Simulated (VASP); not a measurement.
# Ti3AlB3 in VASP: notebook, part 2 of 2

VASP 6.6.1.

### 3 Single point, PBE

Contents of INCAR:

```
SYSTEM = Ti3AlB3
  ALGO = Normal
  EDIFF = 1E-6
  ENCUT = 500
  GGA = PE
  GGA_COMPAT = .False.
  ISIF = 2
  ISMEAR = 0
  LASPH = .True.
  LCHARG = .False.
  LREAL = .False.
  LWAVE = .False.
  NBANDS = 33
  NELM = 120
  PREC = Accurate
  SIGMA = 0.1
```

Contents of KPOINTS:

```
k-points
0
Gamma
  6 6 2
  0 0 0
```

Contents of POSCAR:

```
Ti3AlB3
1.0
    3.1790452184      0.0000000000      0.0000000000
    0.0000000000      3.1790452184      0.0000000000
    0.0000000000      0.0000000000      8.7055759693
Ti Al B
3 1 3
Direct
    0.5000000000      0.5000000000      0.2584981450
    0.5000000000      0.5000000000      0.7415018550
    0.0000000000      0.0000000000      0.0000000000
    0.0000000000      0.0000000000      0.5000000000
    0.0000000000      0.0000000000      0.2615302492
    0.0000000000      0.0000000000      0.7384697508
    0.5000000000      0.5000000000      0.0000000000
```

Potentials or basis: VASP PAW PBE potentials, release 64 (Ti_sv, Al, B).

The run is started by

```bash
$ cat potpaw_PBE.64/Ti_sv/POTCAR potpaw_PBE.64/Al/POTCAR potpaw_PBE.64/B/POTCAR > POTCAR
$ mpirun -np 1 vasp_std > vasp.out
```

OUTCAR:

```text
SYSTEM = Ti3AlB3
   EDIFF = 1E-6
   ENCUT = 500
   GGA = PE
   ISIF = 2
   ISMEAR = 0
   LASPH = .True.
   LREAL = .False.
   NELM = 120
   PREC = Accurate

 ion  position               nearest neighbor table
   1  0.500  0.500  0.258-   5 2.25   5 2.25   5 2.25   5 2.25   7 2.25   4 3.08   4 3.08   4 3.08
                             4 3.08
   2  0.500  0.500  0.742-   6 2.25   6 2.25   6 2.25   6 2.25   7 2.25   4 3.08   4 3.08   4 3.08
                             4 3.08
   3  0.000  0.000  0.000-   7 2.25   7 2.25   7 2.25   7 2.25   5 2.28   6 2.28
   4  0.000  0.000  0.500-   5 2.08   6 2.08   1 3.08   2 3.08   1 3.08   2 3.08   1 3.08   2 3.08
                             1 3.08   2 3.08
   5  0.000  0.000  0.262-   4 2.08   1 2.25   1 2.25   1 2.25   1 2.25   3 2.28
   6  0.000  0.000  0.738-   4 2.08   2 2.25   2 2.25   2 2.25   2 2.25   3 2.28
   7  0.500  0.500  0.000-   3 2.25   3 2.25   3 2.25   3 2.25   1 2.25   2 2.25

  LATTYP: Found a simple tetragonal cell.
 ALAT       =     3.1790452184
 C/A-ratio  =     2.7384247065

  Lattice vectors:

 A1 = (   3.1790452184,   0.0000000000,   0.0000000000)
 A2 = (   0.0000000000,   3.1790452184,   0.0000000000)
 A3 = (   0.0000000000,   0.0000000000,   8.7055759693)

Analysis of symmetry for initial positions (statically):
=====================================================================
 Subroutine PRICEL returns:
 Original cell was already a primitive cell.

 Routine SETGRP: Setting up the symmetry group for a
 simple tetragonal supercell.

 Subroutine GETGRP returns: Found 16 space group operations
 (whereof 16 operations were pure point group operations)
 out of a pool of 16 trial point group operations.

The static configuration has the point symmetry D_4h.

Analysis of symmetry for dynamics (positions and initial velocities):
=====================================================================
 Subroutine PRICEL returns:
 Original cell was already a primitive cell.
[... 136 lines left out ...]
  Thomas-Fermi vector in A             =   2.466227
   LORBIT       =      0    0 simple, 1 ext, 2 COOP (PROOUT), +10 PAW based schemes
   GGA     = PE    functional components
   LHFCALC =     F    Hartree Fock is set to
   AEXX    =    0.0000 exact exchange contribution
   IVDW    =     0    specifies the selected vdW correction
   LEPSILON=     F    determine dielectric tensor
   LRPA    =     F    only Hartree local field effects (RPA)
 non-spin polarized calculation
 Gauss-broadening in eV      SIGMA  =   0.10
  energy-cutoff  :      500.00
  volume of cell :       87.98
 maximum number of plane-waves:      2272
 NGX is ok and might be reduce to    24
   NGX = 11   NGY = 11   NGZ = 31

 number of electron      47.9999996 magnetization

 Free energy of the ion-electron system (eV)
  ---------------------------------------------------
  ext. energy  EPLUGINS =         0.00000000
  ---------------------------------------------------
  free energy    TOTEN  =       -49.81021824 eV

  energy without entropy =      -49.79585118  energy(sigma->0) =      -49.80303471

 E-fermi :   7.1301     XC(G=0): -11.4436

 val. band max:        7.1164505881   @ k =   0.5000   0.3333   0.5000
 cond. band min:       7.1375199470   @ k =   0.5000   0.5000   0.0000
 fundamental gap:      0.0210693589
 Fermi energy:         7.1301462305

 k-point     1 :       0.0000    0.0000    0.0000
  band No.  band energies     occupation
      1     -48.9017      2.00000
      2     -48.8991      2.00000
      3     -48.7326      2.00000
      4     -25.3177      2.00000
      5     -25.2818      2.00000
      6     -25.0519      2.00000
[... 709 lines left out ...]
     32      10.8852      0.00000
     33      10.9494      0.00000

------------------------ aborting loop because EDIFF is reached ----------------------------------------

  FORCE on cell =-STRESS in cart. coord.  units (eV):
  Direction    XX          YY          ZZ          XY          YZ          ZX
  --------------------------------------------------------------------------------------
  -------------------------------------------------------------------------------------
  Total        0.1472380      0.1472380     -0.5544359      0.0000000     -0.0000000     -0.0000000
  in kB        2.6812641      2.6812641    -10.0965042      0.0000000     -0.0000000     -0.0000000
  external PRESSURE =      -1.5779920 kB  Pullay stress =       0.0000000 kB

 VOLUME and BASIS-vectors are now :
 -----------------------------------------------------------------------------
  energy-cutoff  :      500.00
  volume of cell :       87.98
      direct lattice vectors                 reciprocal lattice vectors
     3.179045218  0.000000000  0.000000000     0.314559854  0.000000000  0.000000000
     0.000000000  3.179045218  0.000000000     0.000000000  0.314559854  0.000000000
     0.000000000  0.000000000  8.705575969     0.000000000  0.000000000  0.114868907

 POSITION                                       TOTAL-FORCE (eV/Angst)
 -----------------------------------------------------------------------------------
      1.58952      1.58952      2.25038         0.000000     -0.000000     -0.037818
      1.58952      1.58952      6.45520        -0.000000      0.000000      0.037818
      0.00000      0.00000      0.00000         0.000000      0.000000      0.000000
      0.00000      0.00000      4.35279         0.000000      0.000000      0.000000
      0.00000      0.00000      2.27677         0.000000     -0.000000     -0.023477
      0.00000      0.00000      6.42880         0.000000     -0.000000      0.023477
      1.58952      1.58952      0.00000         0.000000      0.000000      0.000000
 -----------------------------------------------------------------------------------
    total drift:                                0.000000     -0.000000     -0.000000

  FREE ENERGIE OF THE ION-ELECTRON SYSTEM (eV)
  ---------------------------------------------------
  free  energy   TOTEN  =       -49.8102182434 eV

  energy  without entropy=      -49.7958511780  energy(sigma->0) =      -49.80303471
```

OSZICAR:

```text
N       E                     dE             d eps       ncg     rms          rms(c)
DAV:   1     0.531467037803E+03    0.53147E+03   -0.22483E+04  1320   0.159E+03
DAV:   2     0.498204606792E+01   -0.52648E+03   -0.50834E+03  1336   0.482E+02
DAV:   3    -0.577051716649E+02   -0.62687E+02   -0.59837E+02  2129   0.146E+02
DAV:   4    -0.633320437734E+02   -0.56269E+01   -0.56028E+01  2032   0.383E+01
DAV:   5    -0.635894567306E+02   -0.25741E+00   -0.25737E+00  1904   0.697E+00    0.265E+01
DAV:   6    -0.502909427224E+02    0.13299E+02   -0.10080E+02  1991   0.645E+01    0.761E+00
DAV:   7    -0.505083839855E+02   -0.21744E+00   -0.18956E+01  1895   0.268E+01    0.764E+00
DAV:   8    -0.497980017195E+02    0.71038E+00   -0.46099E+00  1865   0.130E+01    0.380E+00
DAV:   9    -0.498071492602E+02   -0.91475E-02   -0.51874E-01  2081   0.468E+00    0.167E+00
DAV:  10    -0.498104901276E+02   -0.33409E-02   -0.10615E-01  1754   0.239E+00    0.470E-01
DAV:  11    -0.498105445636E+02   -0.54436E-04   -0.12625E-02  1999   0.673E-01    0.313E-01
DAV:  12    -0.498103911512E+02    0.15341E-03   -0.63592E-03  1946   0.677E-01    0.852E-02
DAV:  13    -0.498102162354E+02    0.17492E-03   -0.10865E-03  1763   0.275E-01    0.242E-02
DAV:  14    -0.498102208989E+02   -0.46635E-05   -0.67003E-05  1943   0.604E-02    0.176E-02
DAV:  15    -0.498102186681E+02    0.22308E-05   -0.30027E-05  1790   0.324E-02    0.512E-03
DAV:  16    -0.498102182434E+02    0.42473E-06   -0.17454E-06  1291   0.985E-03
   1 F= -.49810218E+02 E0= -.49803035E+02  d E =-.143671E-01
```

stdout:

```text
POSCAR found type information on POSCAR TiAlB
 POSCAR found :  3 types and       7 ions
 scaLAPACK will be used
 LDA part: xc-table for (Slater+PW92), standard interpolation
 POSCAR, INCAR and KPOINTS ok, starting setup
 FFT: planning ... GRIDC
 FFT: planning ... GRID_SOFT
 FFT: planning ... GRID
 WAVECAR not read
 entering main loop
```

Wall time 56 s (1 thread of Intel Xeon (Emerald Rapids), shared host); peak memory 0.2 GiB.

Results:

```yaml
Free_energy: -49.8102 eV
Pressure: -0.2 GPa
Largest_force: 0.038 eV/Å
Band_gap_on_the_k_mesh: zero (bands 24 and 25 overlap by 2.39 eV)
```

Forces on the atoms (eV/Å):
```
Ti   0.000  0.000 -0.038
Ti   0.000  0.000  0.038
Ti   0.000  0.000  0.000
Al   0.000  0.000  0.000
B    0.000  0.000 -0.023
B    0.000  0.000  0.023
B    0.000  0.000  0.000
```

Stress tensor (GPa, compression positive):
```
 0.27  0.00  0.00
 0.00  0.27  0.00
 0.00  0.00 -1.01
```

Levels at points of the mesh, in eV from the Fermi level:
```tsv
k point	band 22	band 23	band 24	band 25	band 26	band 27	band 28	band 29
(0.00, 0.00, 0.00)	0.86	1.31	1.31	1.38	1.38	2.18	2.18	2.30
(0.50, 0.00, 0.00)	-1.16	-1.09	-0.98	-0.88	2.39	2.55	2.78	2.86
(0.50, 0.50, 0.00)	-1.47	-0.06	-0.06	0.01	0.49	1.07	2.86	2.86
(0.00, 0.00, 0.50)	1.30	1.30	1.51	1.51	1.79	1.79	1.86	2.31
(0.50, 0.00, 0.50)	-1.14	-1.01	-0.92	-0.88	2.41	2.69	2.84	2.92
(0.50, 0.50, 0.50)	-0.96	-0.86	-0.44	-0.44	-0.43	2.55	2.75	3.16
```

Caveat: the k points lie up to 0.36 Å⁻¹ apart, too coarse for converged energies and pressures of a metal.

### 4 Single point, PBE

This run uses another cell than the first one, of 13.37 Å³/atom.

Contents of INCAR:

```
SYSTEM = Ti3AlB3
PREC     = Accurate       ! precision mode
ENCUT    = 500            ! plane-wave cutoff, eV
EDIFF    = 1E-6           ! SCF threshold, eV
ISMEAR   = 0              ! smearing method
SIGMA    = 0.2            ! smearing width, eV
LREAL    = .False.        ! projectors in reciprocal space
LASPH    = .True.         ! aspherical terms in the spheres
NELM     = 120            ! most SCF steps
ALGO     = Normal         ! electronic algorithm
ISIF     = 2              ! what is computed and relaxed
LWAVE    = .False.        ! write WAVECAR
LCHARG   = .False.        ! write CHGCAR
GGA      = PE             ! functional
NBANDS   = 33             ! bands
GGA_COMPAT= .False.
```

Contents of KPOINTS:

```
regular mesh
0
Gamma
  5 5 2
  0 0 0
```

Contents of POSCAR:

```
Ti3AlB3
1.0
    3.1520376027      0.0000000000      0.0000000000
    0.0000000000      3.1518839668      0.0000000000
    0.0000000000      0.0000000000      9.4183491554
Ti Al B
3 1 3
Direct
    0.5000000000      0.5000000000      0.0000000000
    0.0000000000      0.0000000000      0.2289538679
    0.0000000000      0.0000000000      0.7710461321
    0.0000000000      0.0000000000      0.5000000000
    0.0000000000      0.0000000000      0.0000000000
    0.5000000000      0.5000000000      0.2758096669
    0.5000000000      0.5000000000      0.7241903331
```

Potentials or basis: VASP PAW PBE potentials, release 64 (Ti_sv, Al, B).

The run is started by

```bash
$ cat potpaw_PBE.64/Ti_sv/POTCAR potpaw_PBE.64/Al/POTCAR potpaw_PBE.64/B/POTCAR > POTCAR
$ mpirun -np 1 vasp_std > vasp.out
```

OUTCAR:

```text
SYSTEM = Ti3AlB3
   PREC = Accurate
   ENCUT = 500
   EDIFF = 1E-6
   ISMEAR = 0
   LREAL = .False.
   LASPH = .True.
   NELM = 120
   ISIF = 2
   GGA = PE

 ion  position               nearest neighbor table
   1  0.500  0.500  0.000-   5 2.23   5 2.23   5 2.23   5 2.23
   2  0.000  0.000  0.229-   5 2.16   6 2.27   6 2.27   6 2.27   6 2.27   4 2.55
   3  0.000  0.000  0.771-   5 2.16   7 2.27   7 2.27   7 2.27   7 2.27   4 2.55
   4  0.000  0.000  0.500-   2 2.55   3 2.55
   5  0.000  0.000  0.000-   2 2.16   3 2.16   1 2.23   1 2.23   1 2.23   1 2.23
   6  0.500  0.500  0.276-   2 2.27   2 2.27   2 2.27   2 2.27
   7  0.500  0.500  0.724-   3 2.27   3 2.27   3 2.27   3 2.27

  LATTYP: Found a simple orthorhombic cell.
 ALAT       =     3.1518839668
 B/A-ratio  =     1.0000487441
 C/A-ratio  =     2.9881649371

  Lattice vectors:

 A1 = (   0.0000000000,  -3.1518839668,   0.0000000000)
 A2 = (   3.1520376027,   0.0000000000,   0.0000000000)
 A3 = (   0.0000000000,   0.0000000000,   9.4183491554)

Analysis of symmetry for initial positions (statically):
=====================================================================
 Subroutine PRICEL returns:
[... 181 lines left out ...]

 k-point     1 :       0.0000    0.0000    0.0000
  band No.  band energies     occupation
      1     -49.5010      2.00000
      2     -49.2214      2.00000
      3     -49.2185      2.00000
      4     -25.9567      2.00000
      5     -25.6588      2.00000
      6     -25.6105      2.00000
[... 637 lines left out ...]
     32       9.9824      0.00000
     33      10.4085      0.00000

------------------------ aborting loop because EDIFF is reached ----------------------------------------

  FORCE on cell =-STRESS in cart. coord.  units (eV):
  Direction    XX          YY          ZZ          XY          YZ          ZX
  --------------------------------------------------------------------------------------
  -------------------------------------------------------------------------------------
  Total       -0.0334683     -0.0307875     -0.1452747      0.0000000      0.0000000      0.0000000
  in kB       -0.5730702     -0.5271670     -2.4875057      0.0000000      0.0000000      0.0000000
  external PRESSURE =      -1.1959143 kB  Pullay stress =       0.0000000 kB

 VOLUME and BASIS-vectors are now :
 -----------------------------------------------------------------------------
  energy-cutoff  :      500.00
  volume of cell :       93.57
      direct lattice vectors                 reciprocal lattice vectors
     3.152037603  0.000000000  0.000000000     0.317255098  0.000000000  0.000000000
     0.000000000  3.151883967  0.000000000     0.000000000  0.317270563  0.000000000
     0.000000000  0.000000000  9.418349155     0.000000000  0.000000000  0.106175720

 POSITION                                       TOTAL-FORCE (eV/Angst)
 -----------------------------------------------------------------------------------
      1.57602      1.57594      0.00000        -0.000000      0.000000      0.000000
      0.00000      0.00000      2.15637        -0.000000      0.000000      0.020534
      0.00000      0.00000      7.26198        -0.000000     -0.000000     -0.020534
      0.00000      0.00000      4.70917        -0.000000      0.000000      0.000000
      0.00000      0.00000      0.00000        -0.000000      0.000000      0.000000
      1.57602      1.57594      2.59767        -0.000000      0.000000     -0.002022
      1.57602      1.57594      6.82068         0.000000      0.000000      0.002022
 -----------------------------------------------------------------------------------
    total drift:                                0.000000     -0.000000     -0.000000

  FREE ENERGIE OF THE ION-ELECTRON SYSTEM (eV)
  ---------------------------------------------------
  free  energy   TOTEN  =       -47.2802416025 eV

  energy  without entropy=      -47.1836293155  energy(sigma->0) =      -47.23193546
```

Wall time 49 s (1 thread of Intel Xeon 8481C, shared host); peak memory 0.21 GiB.

Results:

- Free energy: -47.2802 eV
- Pressure: -0.1 GPa
- Largest force: 0.021 eV/Å
- Band gap on the k mesh: zero (bands 24 and 25 overlap by 1.63 eV)

Forces in eV/Å, atoms in the order of the input:
```
Ti   0.000  0.000  0.000
Ti   0.000  0.000  0.021
Ti   0.000  0.000 -0.021
Al   0.000  0.000  0.000
B    0.000  0.000  0.000
B    0.000  0.000 -0.002
B    0.000  0.000  0.002
```

Stress tensor (GPa, compression positive):
```
-0.06  0.00  0.00
 0.00 -0.05  0.00
 0.00  0.00 -0.25
```

Caveat: the k points lie up to 0.40 Å⁻¹ apart, too coarse for converged energies and pressures of a metal.

### 5 The runs side by side

| cell | k mesh | smearing | gap on the mesh (eV) | pressure (GPa) | largest force (eV/Å) |
| --- | --- | --- | --- | --- | --- |
| a = 3.177, b = 3.180, c = 8.708 Å, 7 atoms, atomic positions A | 5 × 5 × 2 | gaussian 0.2 eV | none | 0.0 | 0.02 |
| a = 3.179, b = 3.179, c = 8.706 Å, 7 atoms, atomic positions B | 6 × 6 × 2 | gaussian 0.1 eV | none | -0.2 | 0.04 |
| a = 3.152, b = 3.152, c = 9.418 Å, 7 atoms, atomic positions C | 5 × 5 × 2 | gaussian 0.2 eV | none | -0.1 | 0.02 |

Alike in all rows: task single point; level PBE; potentials or basis VASP PAW PBE potentials, release 64 (Ti_sv, Al, B); no spin polarisation; cutoff (eV) 500.

Caveats: all runs use coarse meshes.

Absolute energies hang on the potentials; compare differences alone.

The gap in the log of VASP goes by the Fermi energy; the results here count the filled bands.